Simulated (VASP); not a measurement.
Here is a VASP 6.6.1 calculation.

INCAR

```
SYSTEM = BN
ALGO     = Normal         ! electronic algorithm
EDIFF    = 1E-6           ! SCF threshold, eV
ENCUT    = 600            ! plane-wave cutoff, eV
GGA      = CA             ! functional
GGA_COMPAT= .FALSE.      
ISIF     = 2              ! what is computed and relaxed
ISMEAR   = 0              ! smearing method
LASPH    = .TRUE.         ! aspherical terms in the spheres
LCHARG   = .TRUE.         ! write CHGCAR
LELF     = .TRUE.         ! ELF
LREAL    = .FALSE.        ! projectors in reciprocal space
LVHAR    = .TRUE.       
LWAVE    = .FALSE.        ! write WAVECAR
NBANDS   = 16             ! bands
NELM     = 120            ! most SCF steps
PREC     = Accurate       ! precision mode
SIGMA    = 0.05           ! smearing width, eV
```

Contents of KPOINTS:

```
k-points
0
G
  12 12 6
  0 0 0
```

Contents of POSCAR:

```
BN
1.0
    2.4084870044      0.0000000000      0.0000000000
   -1.2042435022      2.0858109305      0.0000000000
    0.0000000000      0.0000000000      4.5828690719
B N
2 2
Direct
    0.6666666667      0.3333333333      1.0356350243
    0.3333333333      0.6666666667      0.5356350243
    0.6666666667      0.3333333333      0.6252912690
    0.3333333333      0.6666666667      0.1252912690
```

Potentials or basis: VASP PAW LDA potentials, release 64 (B, N).

The run is started by

```console
$ cat potpaw_LDA.64/B/POTCAR potpaw_LDA.64/N/POTCAR > POTCAR
$ mpirun -np 1 vasp_std > vasp.out
```

**Question.** Estimate the largest force.

**Answer.** 0.885 eV/Å.

**Question.** What does it give for the pressure?

**Answer.** 31.0 GPa.

**Question.** Estimate the band gap on the k mesh.

**Answer.** 4.90 eV (least direct gap 5.05 eV).

Stress tensor (GPa, compression positive):
```
 62.13   0.00   0.00
  0.00  62.13   0.00
  0.00   0.00 -31.25
```

Caveat: the stress differs along the axes, from -31 to 62 GPa. A k mesh can miss the band edges.

Time and hardware: the LDA single point behind this (4 atoms in its input) took 26 s of wall time on one MPI rank of Intel Xeon (Emerald Rapids). The host was shared, so the time is rough.
